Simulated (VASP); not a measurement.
W:

```
CELL_PARAMETERS angstrom
0.00000 2.77607 2.77607
2.77607 0.00000 2.77607
2.77607 2.77607 0.00000
ATOMIC_POSITIONS crystal
W 0.12500 0.12500 0.12500
W 0.87500 0.87500 0.87500
```

This isn't the form of W at room conditions, which is bcc.

* Program: VASP 6.6.1
* Task: relaxation of cell and atoms
* Functional: r2SCAN
* Potentials or basis: VASP PAW PBE potentials, release 64 (W_sv)
* Cutoff: 600 eV
* k mesh: 10 × 10 × 10
* Occupations: fermi-dirac, width 0.1 eV
* Spin: no spin polarisation

At the start: pressure 21.8 GPa; volume 21.39 Å³/atom.

Where does the relaxation end?

Over 18 steps the energy falls by 186.3 meV/atom and the volume is 24.44 Å³/atom (+14.3 %); space group Fd-3m (No. 227, to 0.1 Å) before and after.

Step by step:
```csv
step,energy change (eV),largest force (eV/Å),pressure (GPa),volume (Å³)
1,0.0000,0.0000,21.77,42.79
2,0.7465,0.0000,-19.90,63.44
3,-0.3703,0.0000,-1.32,49.42
4,-0.3725,0.0000,-0.18,48.96
5,-0.3725,0.0000,0.15,48.83
6,-0.3725,0.0000,0.15,48.84
7,-0.3725,0.0000,0.14,48.84
8,-0.3725,0.0000,0.14,48.84
9,-0.3725,0.0000,0.14,48.84
10,-0.3725,0.0000,0.14,48.84
11,-0.3725,0.0000,0.14,48.84
12,-0.3725,0.0000,0.14,48.84
13,-0.3725,0.0000,0.15,48.84
14,-0.3725,0.0000,0.14,48.84
15,-0.3725,0.0000,0.12,48.85
16,-0.3725,0.0000,0.11,48.85
17,-0.3725,0.0000,0.08,48.86
18,-0.3725,0.0000,0.01,48.89
```

Final structure:
```
CELL_PARAMETERS angstrom
0.00000 2.90218 2.90218
2.90218 0.00000 2.90218
2.90218 2.90218 0.00000
ATOMIC_POSITIONS crystal
W 0.12500 0.12500 0.12500
W 0.87500 0.87500 0.87500
```

Caveat: the PAW data sets were made with another functional, which shifts forces and pressure a little.

Cost: the r2SCAN cell relaxation behind this (2 atoms in its input) took 8.1 min on one MPI rank of Intel Xeon 6975P-C (Granite Rapids). Command: `mpirun -np 1 vasp_std > vasp.out`. The host was shared, so the time is rough.
